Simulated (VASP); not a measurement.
# MgRuO (P4/mmm) in VASP: single point with PBE

Aim: the single point of MgRuO with PBE.

Program: VASP 6.6.1. These are calculated values, not measurements. Logs are shortened: lines on timing, memory, paths and dates and some standing lists are left out, and cuts for length are marked.

### Step 1. The cell of the first run

The structure is tetragonal, space group P4/mmm (No. 123). Conventional cell: a = 3.836 Å, b = 3.836 Å, c = 3.682 Å, α = 90.00°, β = 90.00°, γ = 90.00°. Mg (site symmetry 4/mmm) has 2 O at 1.84 Å within 2.4 Å. Ru (site symmetry 4/mmm) has 4 Mg at 2.71 Å and 8 O at 3.28 Å and 6 Ru at 3.68 to 3.84 Å within 3.9 Å. O (site symmetry 4/mmm) has 2 Mg at 1.84 Å within 2.4 Å.

The cell was generated, and may not be a known phase.

### Step 2. Single point, PBE, collinear spin, ferromagnetic start

Contents of INCAR:

```
SYSTEM = MgRuO
PREC     = Accurate       ! precision mode
ENCUT    = 520            ! plane-wave cutoff, eV
EDIFF    = 1E-7           ! SCF threshold, eV
ISMEAR   = 0              ! smearing method
SIGMA    = 0.1            ! smearing width, eV
LREAL    = .FALSE.        ! projectors in reciprocal space
LASPH    = .TRUE.         ! aspherical terms in the spheres
NELM     = 150            ! most SCF steps
ALGO     = Normal         ! electronic algorithm
ISIF     = 2              ! what is computed and relaxed
LWAVE    = .FALSE.        ! write WAVECAR
LCHARG   = .FALSE.        ! write CHGCAR
ISPIN    = 2              ! spin polarisation
MAGMOM   = 0 2.28 0.16    ! initial moments
LORBIT   = 11             ! projections on sites
LMAXMIX  = 4              ! l up to which the mixer works
GGA      = PE             ! functional
NBANDS   = 22             ! bands
```

Contents of KPOINTS:

```
Automatic mesh
0
G
  12 12 12
  0 0 0
```

Contents of POSCAR:

```
MgRuO
1.0
    3.8357144162      0.0000000000      0.0000000000
    0.0000000000      3.8357144162      0.0000000000
    0.0000000000      0.0000000000      3.6821169007
Mg Ru O
1 1 1
Direct
    0.5000000000      0.5000000000      0.0000000000
    0.0000000000      0.0000000000      0.0000000000
    0.5000000000      0.5000000000      0.5000000000
```

Potentials or basis: VASP PAW PBE potentials, release 64 (Mg, Ru_pv, O).

Started as:

```console
$ cat potpaw_PBE.64/Mg/POTCAR potpaw_PBE.64/Ru_pv/POTCAR potpaw_PBE.64/O/POTCAR > POTCAR
$ mpirun -np 1 vasp_std > vasp.out
```

OUTCAR:

```text
SYSTEM = MgRuO
   PREC = Accurate
   ENCUT = 520
   EDIFF = 1E-7
   ISMEAR = 0
   LREAL = .FALSE.
   LASPH = .TRUE.
   NELM = 150
   ISIF = 2
   ISPIN = 2
   LORBIT = 11
   GGA = PE

 ion  position               nearest neighbor table
   1  0.500  0.500  0.000-   3 1.84   3 1.84   2 2.71   2 2.71   2 2.71   2 2.71
   2  0.000  0.000  0.000-   1 2.71   1 2.71   1 2.71   1 2.71
   3  0.500  0.500  0.500-   1 1.84   1 1.84

  LATTYP: Found a simple tetragonal cell.
 ALAT       =     3.8357144162
 C/A-ratio  =     0.9599559564

  Lattice vectors:

 A1 = (   3.8357144162,   0.0000000000,   0.0000000000)
 A2 = (   0.0000000000,   3.8357144162,   0.0000000000)
 A3 = (   0.0000000000,   0.0000000000,   3.6821169007)

Analysis of symmetry for initial positions (statically):
=====================================================================
 Subroutine PRICEL returns:
 Original cell was already a primitive cell.

 Routine SETGRP: Setting up the symmetry group for a
 simple tetragonal supercell.

 Subroutine GETGRP returns: Found 16 space group operations
 (whereof 16 operations were pure point group operations)
 out of a pool of 16 trial point group operations.

The static configuration has the point symmetry D_4h.

Analysis of symmetry for dynamics (positions and initial velocities):
=====================================================================
 Subroutine PRICEL returns:
 Original cell was already a primitive cell.

 Routine SETGRP: Setting up the symmetry group for a
 simple tetragonal supercell.

 Subroutine GETGRP returns: Found 16 space group operations
 (whereof 16 operations were pure point group operations)
 out of a pool of 16 trial point group operations.

The dynamic configuration has the point symmetry D_4h.

Analysis of structural, dynamic, and magnetic symmetry:
=====================================================================
 Subroutine PRICEL returns:
 Original cell was already a primitive cell.

 Routine SETGRP: Setting up the symmetry group for a
 simple tetragonal supercell.

 Subroutine GETGRP returns: Found 16 space group operations
 (whereof 16 operations were pure point group operations)
 out of a pool of 16 trial point group operations.

The overall configuration has the point symmetry D_4h.

 Subroutine INISYM returns: Found 16 space group operations
 (whereof 16 operations are pure point group operations),
 and found     1 'primitive' translations

----------------------------------------------------------------------------------------

                                     Primitive cell

  volume of cell :      54.1739

  direct lattice vectors                    reciprocal lattice vectors
     3.835714416  0.000000000  0.000000000     0.260707626  0.000000000  0.000000000
     0.000000000  3.835714416  0.000000000     0.000000000  0.260707626  0.000000000
     0.000000000  0.000000000  3.682116901     0.000000000  0.000000000  0.271582904

  length of vectors
     3.835714416  3.835714416  3.682116901     0.260707626  0.260707626  0.271582904

  position of ions in fractional coordinates (direct lattice)
     0.500000000  0.500000000  0.000000000
     0.000000000  0.000000000  0.000000000
     0.500000000  0.500000000  0.500000000

  ion indices of the primitive-cell ions
   primitive index   ion index
                 1           1
                 2           2
                 3           3

----------------------------------------------------------------------------------------

 KPOINTS: Automatic mesh

Automatic generation of k-mesh.
 Grid dimensions read from file:
 generate k-points for:   12   12   12

 Generating k-lattice:

  Cartesian coordinates                     Fractional coordinates (reciprocal lattice)
     0.021725636  0.000000000  0.000000000     0.083333333  0.000000000  0.000000000
     0.000000000  0.021725636  0.000000000     0.000000000  0.083333333  0.000000000
     0.000000000  0.000000000  0.022631909     0.000000000  0.000000000  0.083333333

  Length of vectors
     0.021725636  0.021725636  0.022631909

  Shift w.r.t. Gamma in fractional coordinates (k-lattice)
     0.000000000  0.000000000  0.000000000

 Subroutine IBZKPT returns following result:
 ===========================================

 Found    196 irreducible k-points:

 Following reciprocal coordinates:
            Coordinates               Weight
  0.000000  0.000000  0.000000      1.000000
  0.083333  0.000000  0.000000      4.000000
  0.166667  0.000000  0.000000      4.000000
  0.250000  0.000000  0.000000      4.000000
  0.333333  0.000000  0.000000      4.000000
  0.416667  0.000000  0.000000      4.000000
[... 16 lines left out ...]
  0.333333  0.333333  0.000000      4.000000
  0.416667  0.333333  0.000000      8.000000
 [... further k-points ...]
   k-points           NKPTS =    196   k-points in BZ     NKDIM =    196   number of bands    NBANDS=     22
   number of dos      NEDOS =    301   number of ions     NIONS =      3
   total plane-waves  NPLWV =  25200
   dimension x,y,z NGX =    30 NGY =   30 NGZ =   28
   dimension x,y,z NGXF=    60 NGYF=   60 NGZF=   56
   ions per type =               1   1   1
   NGX,Y,Z   is equivalent  to a cutoff of  13.00, 13.00, 12.64 a.u.
   NGXF,Y,Z  is equivalent  to a cutoff of  26.00, 26.00, 25.28 a.u.
 SYSTEM =  MgRuO
   PREC   = accura    normal or accurate (medium, high low for compatibility)
   ISTART =      0    job   : 0-new  1-cont  2-samecut
   ICHARG =      2    charge: 1-file 2-atom 10-const
   ISPIN  =      2    spin polarized calculation?
   LNONCOLLINEAR =      F non collinear calculations
   LSORBIT =      F    spin-orbit coupling
   LASPH  =      T    aspherical Exc in radial PAW
   ENCUT  =  520.0 eV  38.22 Ry    6.18 a.u.   7.13  7.13  6.85*2*pi/ulx,y,z
   NELM   =    150;   NELMIN=  2; NELMDL= -5     # of ELM steps
   EDIFF  = 0.1E-06   stopping-criterion for ELM
   LREAL  =      F    real-space projection
   EDIFFG = 0.1E-05   stopping-criterion for IOM
   NSW    =      0    number of steps for IOM
   IBRION =     -1    ionic relax: 0-MD 1-quasi-New 2-CG
   NFREE  =      0    steps in history (QN), initial steepest desc. (CG)
   ISIF   =      2    stress and relaxation
   ISYM   =      2    0-nonsym 1-usesym 2-fastsym
   POTIM  = 0.5000    time-step for ionic-motion
   TEBEG  =    0.0;   TEEND  =   0.0 temperature during run
   PSTRESS=    0.0 pullay stress
   NELECT =      22.0000    total number of electrons
   NUPDOWN=      -1.0000    fix difference up-down
   EMIN   =  10.00;   EMAX   =-10.00  energy-range for DOS
   EFERMI =   0.00;   METHOD = LEGACY
   ISMEAR =     0;   SIGMA  =   0.10  broadening in eV -4-tet -1-fermi 0-gaus
   EFERMI_NEDOS =   21; number of points for ismear=-14 and -15
   IALGO  =     38    algorithm
   IMIX   =      4    mixing-type and parameters
     AMIX     =   0.40;   BMIX     =  1.00
     AMIX_MAG =   1.60;   BMIX_MAG =  1.00
  volume/ion in A,a.u.               =      18.06       121.86
  Fermi-wavevector in a.u.,A,eV,Ry     =   1.212325  2.290962 19.996913  1.469732
  Thomas-Fermi vector in A             =   2.347812
   LORBIT       =     11    0 simple, 1 ext, 2 COOP (PROOUT), +10 PAW based schemes
   GGA     = PE    functional components
   LHFCALC =     F    Hartree Fock is set to
   AEXX    =    0.0000 exact exchange contribution
   IVDW    =     0    specifies the selected vdW correction
   LEPSILON=     F    determine dielectric tensor
   LRPA    =     F    only Hartree local field effects (RPA)
 spin polarized calculation
 Gauss-broadening in eV      SIGMA  =   0.10
  energy-cutoff  :      520.00
  volume of cell :       54.17
 maximum number of plane-waves:      1476
 NGX is ok and might be reduce to    30

 number of electron      22.0000005 magnetization       2.4867013

 Free energy of the ion-electron system (eV)
  ---------------------------------------------------
  ext. energy  EPLUGINS =         0.00000000
  ---------------------------------------------------
  free energy    TOTEN  =       -13.88374675 eV

  energy without entropy =      -13.87323873  energy(sigma->0) =      -13.87849274

 E-fermi :   3.0258     XC(G=0):  -9.6332

 val. band max:        3.0256368201   @ k =   0.3333   0.0833   0.4167
 cond. band min:       3.0264123331   @ k =   0.5000   0.4167   0.4167
 fundamental gap:      0.0007755130
 Fermi energy:         3.0258376810

 spin component 1

 k-point     1 :       0.0000    0.0000    0.0000
  band No.  band energies     occupation
      1     -40.0996      1.00000
      2     -39.5380      1.00000
      3     -39.5380      1.00000
      4     -14.1902      1.00000
      5      -0.3262      1.00000
      6      -0.0929      1.00000
[... 14 lines left out ...]
     21      17.7979      0.00000
     22      18.3809      0.00000
[... 552 lines left out ...]
  band No.  band energies     occupation
      1     -40.0986      1.00000
      2     -39.5466      1.00000
      3     -39.5446      1.00000
      4     -14.0992      1.00000
      5      -0.4535      1.00000
      6      -0.0579      1.00000
[... 14 lines left out ...]
     21      16.4296      0.00000
     22      18.1685      0.00000

 [... further k-points ...]

 spin component 2

 k-point     1 :       0.0000    0.0000    0.0000
  band No.  band energies     occupation
      1     -38.1287      1.00000
      2     -38.0247      1.00000
      3     -38.0246      1.00000
      4     -13.9280      1.00000
      5      -0.0291      1.00000
      6       0.0334      1.00000
[... 14 lines left out ...]
     21      18.1992      0.00000
     22      18.7487      0.00000
[... 552 lines left out ...]
  band No.  band energies     occupation
      1     -38.1276      1.00000
      2     -38.0342      1.00000
      3     -38.0320      1.00000
      4     -13.8339      1.00000
      5      -0.1597      1.00000
      6       0.1357      1.00000
[... 14 lines left out ...]
     21      17.0309      0.00000
     22      18.4431      0.00000

 [... further k-points ...]

------------------------ aborting loop because EDIFF is reached ----------------------------------------

  FORCE on cell =-STRESS in cart. coord.  units (eV):
  Direction    XX          YY          ZZ          XY          YZ          ZX
  --------------------------------------------------------------------------------------
  -------------------------------------------------------------------------------------
  Total       -0.0489048     -0.0489048      0.0301957      0.0000000     -0.0000000      0.0000000
  in kB       -1.4463460     -1.4463460      0.8930289      0.0000000     -0.0000000      0.0000000
  external PRESSURE =      -0.6665544 kB  Pullay stress =       0.0000000 kB

 VOLUME and BASIS-vectors are now :
 -----------------------------------------------------------------------------
  energy-cutoff  :      520.00
  volume of cell :       54.17
      direct lattice vectors                 reciprocal lattice vectors
     3.835714416  0.000000000  0.000000000     0.260707626  0.000000000  0.000000000
     0.000000000  3.835714416  0.000000000     0.000000000  0.260707626  0.000000000
     0.000000000  0.000000000  3.682116901     0.000000000  0.000000000  0.271582904

 POSITION                                       TOTAL-FORCE (eV/Angst)
 -----------------------------------------------------------------------------------
      1.91786      1.91786      0.00000         0.000000      0.000000      0.000000
      0.00000      0.00000      0.00000         0.000000      0.000000      0.000000
      1.91786      1.91786      1.84106         0.000000      0.000000      0.000000
 -----------------------------------------------------------------------------------
    total drift:                                0.000000      0.000000      0.000000

  FREE ENERGIE OF THE ION-ELECTRON SYSTEM (eV)
  ---------------------------------------------------
  free  energy   TOTEN  =       -13.8837467502 eV

  energy  without entropy=      -13.8732387269  energy(sigma->0) =      -13.87849274

 total charge

# of ion       s       p       d       tot
------------------------------------------
    1        0.206   0.214   0.084   0.503
    2        0.214   6.017   6.106  12.338
    3        1.588   3.350   0.000   4.938
--------------------------------------------------
tot          2.008   9.581   6.190  17.779

 magnetization (x)

# of ion       s       p       d       tot
------------------------------------------
    1       -0.008  -0.009  -0.003  -0.020
    2        0.014   0.004   2.172   2.190
    3        0.003   0.149   0.000   0.152
--------------------------------------------------
tot          0.009   0.144   2.168   2.321
```

It took 3.1 min on 1 thread of AMD EPYC 9R45 (Zen 5), shared host; peak memory 0.43 GiB.

What came out:

| Quantity | Value |
| --- | --- |
| Free energy | -13.8837 eV |
| Pressure | -0.1 GPa |
| Net moment | 2.49 μB per cell |
| Site moments | Mg -0.02; Ru +2.19; O +0.15 μB |
| Valence electrons inside the program's atomic spheres | Mg 0.50; Ru 12.34; O 4.94 |

Stress tensor (GPa, compression positive):
```
-0.14  0.00  0.00
 0.00 -0.14  0.00
 0.00  0.00  0.09
```
